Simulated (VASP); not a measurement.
# WC (P-6m2) in VASP: a series of runs, part 2 of 2

VASP 6.6.1. The steps go on from the part before.

### 3 Relaxation of cell and atoms, PBE

This run uses another cell than the first one, of 10.31 Å³/atom.

Contents of INCAR:

```
  PREC = Accurate
  ENCUT = 600
  EDIFF = 1E-7
  ISMEAR = 0
  SIGMA = 0.1
  LREAL = F
  LASPH = T
  NELM = 120
  ALGO = Normal
  ISIF = 3
  LWAVE = F
  LCHARG = F
  GGA = PE
  IBRION = 2
  NSW = 100
  EDIFFG = -0.05
  GGA_COMPAT = F
  NELMIN = 4
```

Contents of KPOINTS:

```
regular mesh
0
Gamma
  9 9 8
```

Contents of POSCAR:

```
WC
1.0
    2.9000000000      0.0000000000      0.0000000000
   -1.4500000000      2.5114737000      0.0000000000
    0.0000000000      0.0000000000      2.8300000000
W C
1 1
Direct
    0.0000000000      0.0000000000      0.0000000000
    0.3333333000      0.6666667000      0.5000000000
```

Potentials or basis: VASP PAW PBE potentials, release 64 (W_sv, C).

Launch:

```bash
$ cat potpaw_PBE.64/W_sv/POTCAR potpaw_PBE.64/C/POTCAR > POTCAR
$ mpirun -np 1 vasp_std > vasp.out
```

Run time: 68 s. Hardware: 1 thread of Intel Xeon 8481C, shared host; peak memory 0.16 GiB.

Results (log left out):

| Item | Value |
| --- | --- |
| Free energy | -22.4503 eV |
| Relaxed volume | 10.55 Å³/atom |
| Relaxed cell | a = 2.923 Å, b = 2.923 Å, c = 2.852 Å, α = 90.00°, β = 90.00°, γ = 120.00° |
| Space group after relaxing (to 0.1 Å) | P-6m2 (No. 187) |
| Energy gained by relaxing | 7.2 meV/atom |
| Ionic steps | 5 |
| Pressure after relaxing | 0.2 GPa |
| Band gap on the k mesh | zero (bands 9 and 10 overlap by 1.18 eV) |

Stress tensor (GPa, compression positive):
```
 0.59  0.00  0.00
 0.00  0.59  0.00
 0.00  0.00 -0.66
```

The path:
```csv
step,energy change (eV),largest force (eV/Å),pressure (GPa),volume (Å³)
1,0.0000,0.0000,9.58,20.61
2,0.0855,0.0000,-21.61,22.51
3,-0.0144,0.0000,-0.22,21.12
4,-0.0144,0.0000,-0.01,21.11
5,-0.0144,0.0000,0.17,21.10
```

Final structure:
```
CELL_PARAMETERS angstrom
2.92253 0.00000 0.00000
-1.46126 2.53098 0.00000
0.00000 0.00000 2.85193
ATOMIC_POSITIONS crystal
W 0.00000 0.00000 0.00000
C 0.33333 0.66667 0.50000
```

Levels at points of the mesh, in eV from the Fermi level:
```tsv
k point	band 5	band 6	band 7	band 8	band 9	band 10	band 11	band 12	band 13
(0.00, 0.00, 0.00)	-14.32	-4.21	-3.25	-3.25	0.09	3.17	3.17	5.54	5.54
(0.00, 0.00, 0.50)	-10.39	-8.53	-1.97	-1.97	-0.54	-0.54	3.61	4.49	4.49
```

Caveat: spin-orbit coupling is left out, which moves the levels of the heavy elements.

### 4 Single point, PBE

This run uses another cell than the first one, of 10.31 Å³/atom.

Contents of INCAR:

```
SYSTEM = WC
PREC = Accurate
ENCUT = 600
EDIFF = 1E-6
ISMEAR = 0
SIGMA = 0.1
LREAL = .False.
LASPH = .True.
NELM = 120
ALGO = Normal
ISIF = 2
LWAVE = .False.
LCHARG = .True.
GGA = PE
LELF = .True.
LVHAR = .True.
NBANDS = 16
GGA_COMPAT = .False.
```

Contents of KPOINTS:

```
regular mesh
0
Gamma
  9 9 6
  0 0 0
```

POSCAR is that of step 3.

Potentials or basis: VASP PAW PBE potentials, release 64 (W_sv, C).

Launch:

```bash
$ cat potpaw_PBE.64/W_sv/POTCAR potpaw_PBE.64/C/POTCAR > POTCAR
$ mpirun -np 1 vasp_std > vasp.out
```

OUTCAR:

```text
SYSTEM = WC
   PREC = Accurate
   ENCUT = 600
   EDIFF = 1E-6
   ISMEAR = 0
   LREAL = .False.
   LASPH = .True.
   NELM = 120
   ISIF = 2
   GGA = PE

 ion  position               nearest neighbor table
   1  0.000  0.000  0.000-   2 2.19   2 2.19   2 2.19   2 2.19   2 2.19   2 2.19
   2  0.333  0.667  0.500-   1 2.19   1 2.19   1 2.19   1 2.19   1 2.19   1 2.19

  LATTYP: Found a hexagonal cell.
 ALAT       =     2.9000000000
 C/A-ratio  =     0.9758620690

  Lattice vectors:

 A1 = (   2.9000000000,   0.0000000000,   0.0000000000)
 A2 = (  -1.4500000000,   2.5114737000,   0.0000000000)
 A3 = (   0.0000000000,   0.0000000000,   2.8300000000)

Analysis of symmetry for initial positions (statically):
=====================================================================
 Subroutine PRICEL returns:
 Original cell was already a primitive cell.

 Routine SETGRP: Setting up the symmetry group for a
 hexagonal supercell.

 Subroutine GETGRP returns: Found 12 space group operations
 (whereof 12 operations were pure point group operations)
 out of a pool of 24 trial point group operations.

The static configuration has the point symmetry D_3h.
[... 161 lines left out ...]

 E-fermi :  11.2007     XC(G=0): -13.8382

 val. band max:       11.1947718320   @ k =   0.3333   0.2222   0.0000
 cond. band min:      11.2245621086   @ k =   0.1111   0.0000   0.3333
 fundamental gap:      0.0297902767
 Fermi energy:        11.2006849137

 k-point     1 :       0.0000    0.0000    0.0000
  band No.  band energies     occupation
      1     -62.8104      2.00000
      2     -26.7987      2.00000
      3     -26.6833      2.00000
      4     -26.6833      2.00000
      5      -3.3306      2.00000
      6       6.8233      2.00000
[... 433 lines left out ...]
      3     -27.2145      2.00000
      4     -26.8490      2.00000
      5       0.6707      2.00000
      6       5.5974      2.00000
[... 8 lines left out ...]
     15      26.1405      0.00000
     16      27.4700      0.00000

 [... further k-points ...]

------------------------ aborting loop because EDIFF is reached ----------------------------------------

  FORCE on cell =-STRESS in cart. coord.  units (eV):
  Direction    XX          YY          ZZ          XY          YZ          ZX
  --------------------------------------------------------------------------------------
  -------------------------------------------------------------------------------------
  Total        1.2936840      1.2936840      1.1542151     -0.0000000      0.0000000      0.0000000
  in kB      100.5601067    100.5601090     89.7189665     -0.0000000      0.0000000      0.0000000
  external PRESSURE =      96.9463941 kB  Pullay stress =       0.0000000 kB

 VOLUME and BASIS-vectors are now :
 -----------------------------------------------------------------------------
  energy-cutoff  :      600.00
  volume of cell :       20.61
      direct lattice vectors                 reciprocal lattice vectors
     2.900000000  0.000000000  0.000000000     0.344827586  0.199086297  0.000000000
    -1.450000000  2.511473700  0.000000000     0.000000000  0.398172595  0.000000000
     0.000000000  0.000000000  2.830000000     0.000000000  0.000000000  0.353356890

 POSITION                                       TOTAL-FORCE (eV/Angst)
 -----------------------------------------------------------------------------------
      0.00000      0.00000      0.00000        -0.000000      0.000000      0.000000
     -0.00000      1.67432      1.41500         0.000000      0.000000      0.000000
 -----------------------------------------------------------------------------------
    total drift:                                0.000033     -0.000019     -0.000000

  FREE ENERGIE OF THE ION-ELECTRON SYSTEM (eV)
  ---------------------------------------------------
  free  energy   TOTEN  =       -22.4285816611 eV

  energy  without entropy=      -22.4248626096  energy(sigma->0) =      -22.42672214
```

Run time: 8.6 s. Hardware: 1 thread of Intel Xeon 8481C, shared host; peak memory 0.15 GiB.

What came out:

```yaml
Free_energy: -22.4286 eV
Pressure: 9.7 GPa
Band_gap_on_the_k_mesh: zero (bands 9 and 10 overlap by 1.20 eV)
```

Stress tensor (GPa, compression positive):
```
10.06  0.00  0.00
 0.00 10.06  0.00
 0.00  0.00  8.97
```

Caveat: the k points lie up to 0.37 Å⁻¹ apart, too coarse for converged energies and pressures of a metal; spin-orbit coupling is left out, which moves the levels of the heavy elements.

### 5 Overview

```csv
task,cell,k mesh,gap on the mesh (eV),pressure (GPa)
single point,"a = 2.922, b = 2.922, c = 2.847 Å, angles 90.0, 90.0, 120.0°, 2 atoms",18 × 18 × 14,none,0.9
relaxation of cell and atoms,"relaxed from a = 2.900, b = 2.900, c = 2.830 Å, angles 90.0, 90.0, 120.0°, 2 atoms",9 × 9 × 8,none,0.2
single point,"a = 2.900, b = 2.900, c = 2.830 Å, angles 90.0, 90.0, 120.0°, 2 atoms",9 × 9 × 6,none,9.7
```

Alike in all rows: level PBE; potentials or basis VASP PAW PBE potentials, release 64 (W_sv, C); no spin polarisation; cutoff (eV) 600; smearing gaussian 0.1 eV.

Caveats: some runs use coarse meshes; spin-orbit coupling is left out, which moves the levels of the heavy elements.

Total energies depend on the potentials used, so only differences within one code and one set of settings carry meaning.

The gap in the log of VASP goes by the Fermi energy; the results here count the filled bands.